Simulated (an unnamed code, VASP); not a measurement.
# One calculation of Pd2Pt, two programs

```
Pd Pt
1.0
     0.00000    2.77600    2.77600
     2.77600    0.00000    2.77600
     2.77600    2.77600    0.00000
Pd Pt
2 1
Direct
  0.25000 0.25000 0.25000
  0.75000 0.75000 0.75000
  0.00000 0.00000 0.00000
```

Alike in both runs: task relaxation of cell and atoms; functional PBE; k mesh 6 × 6 × 6; occupations gaussian, width 0.1 eV; no spin polarisation.

```csv
,VASP,unnamed code
version,VASP 6.6.1,unnamed code
potentials or method,"VASP PAW PBE potentials, release 64 (Pd, Pt), cutoff 600 eV","scalar-relativistic, plane waves, PAW"
valence electrons in the cell,30,54
```

|  | VASP | unnamed code | unnamed code less VASP |
| --- | --- | --- | --- |
| gap on the k mesh at the Fermi level, each at its own relaxed structure (eV) | none | none | - |
| relaxed volume (Å³/atom) | 18.53 | 18.59 | +0.061 |
| relaxed cell length with the largest relative difference (Å) | 4.284 | 4.289 | +0.0047 |

A gap of «none» marks a metal or a gap that the smearing closes. VASP's potentials hold 30 valence electrons a cell and the unnamed code's 54, so a difference there can come from the potentials and not from the codes.

Neither program's run includes spin-orbit coupling. Noted on VASP's run: the volume moved by over 15 %.

How long it took:

|  | VASP | unnamed code |
| --- | --- | --- |
| wall time | not given | 14 s |
| run on | 1 core | 1 thread |
| processor | Intel Xeon 6975P-C (Granite Rapids) | Arm Neoverse V1 |
| launch command | `mpirun -np 1 vasp_std > vasp.out` | `dft run input.yaml --threads 1 --pin off --max-ram 2560MiB --backend cpu --events-out ev --progress --plain --runs-dir out` |

Each time is that of a single run on a shared host, so it is rough. The unnamed code's time covers its whole relaxation, of 8 steps. The unnamed code was a development build. These times show the scale of the cost.
